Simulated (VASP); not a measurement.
Set up this calculation in VASP 6.6.1, as the native input.

```yaml
Task: single point
Functional: PBE
Dispersion: D3(BJ)
Potentials_or_basis: VASP PAW PBE potentials, release 64 (Sb_d_GW, Ga_d, O, C)
Cutoff: 520 eV
k_mesh: 6 × 6 × 1
Occupations: gaussian, width 0.1 eV
Spin: no spin polarisation
Dipole_correction: yes
Further_INCAR_settings: ALGO = Normal; EDIFF = 1e-06; NBANDS = 42; NELMDL = -8
```

The structure of Ga2Sb2CO lies in POSCAR:

```
Ga2Sb2CO
1.0
    4.3343814647      0.0000000000      0.0000000000
   -2.1671907324      3.7536844581      0.0000000000
    0.0000000000      0.0000000000     23.6197422994
Sb Ga O C
2 2 1 1
Direct
    0.0000000000      0.0000000000      0.1693498578
    0.3333333333      0.6666666667      0.3259656336
    0.3333333333      0.6666666667      0.2068080104
    0.6666666667      0.3333333333      0.3585874135
    0.8888888889      1.0000000000      0.4898335533
    0.8888888889      1.0000000000      0.5385216375
```

These files were run (other wordings do the same):

INCAR

```
PREC     = Accurate       # precision mode
ENCUT    = 520            # plane-wave cutoff, eV
EDIFF    = 1E-6           # SCF threshold, eV
ISMEAR   = 0              # smearing method
SIGMA    = 0.1            # smearing width, eV
LREAL    = F              # projectors in reciprocal space
LASPH    = T              # aspherical terms in the spheres
NELM     = 120            # most SCF steps
ALGO     = Normal         # electronic algorithm
ISIF     = 2              # what is computed and relaxed
LWAVE    = F              # write WAVECAR
LCHARG   = T              # write CHGCAR
LDIPOL   = T            
IDIPOL   = 3            
DIPOL    = 0.5 0.5 0.348
GGA      = PE             # functional
IVDW     = 12             # dispersion correction
LELF     = T              # ELF
LVHAR    = T            
LVACPOTAV= T            
NBANDS   = 42             # bands
GGA_COMPAT= F            
NELMDL   = -8
```

KPOINTS

```
regular mesh
0
Gamma
  6 6 1
```

Potentials or basis: VASP PAW PBE potentials, release 64 (Sb_d_GW, Ga_d, O, C).

Command:

```sh
$ cat potpaw_PBE.64/Sb_d_GW/POTCAR potpaw_PBE.64/Ga_d/POTCAR potpaw_PBE.64/O/POTCAR potpaw_PBE.64/C/POTCAR > POTCAR
$ mpirun -np 1 vasp_std > vasp.out
```

It gave:

```json
{"Largest force": "0.667 eV/Å", "Band gap on the k mesh": "0.02 eV (least direct gap 0.15 eV)", "Dispersion energy per atom": "-0.167 eV"}
```

Caveat: spin-orbit coupling is left out, which moves the levels of the heavy elements.

It took 17 min on 1 thread of AMD EPYC 7R13 Processor (Zen 3), with other jobs on the host, peak memory 0.65 GiB.
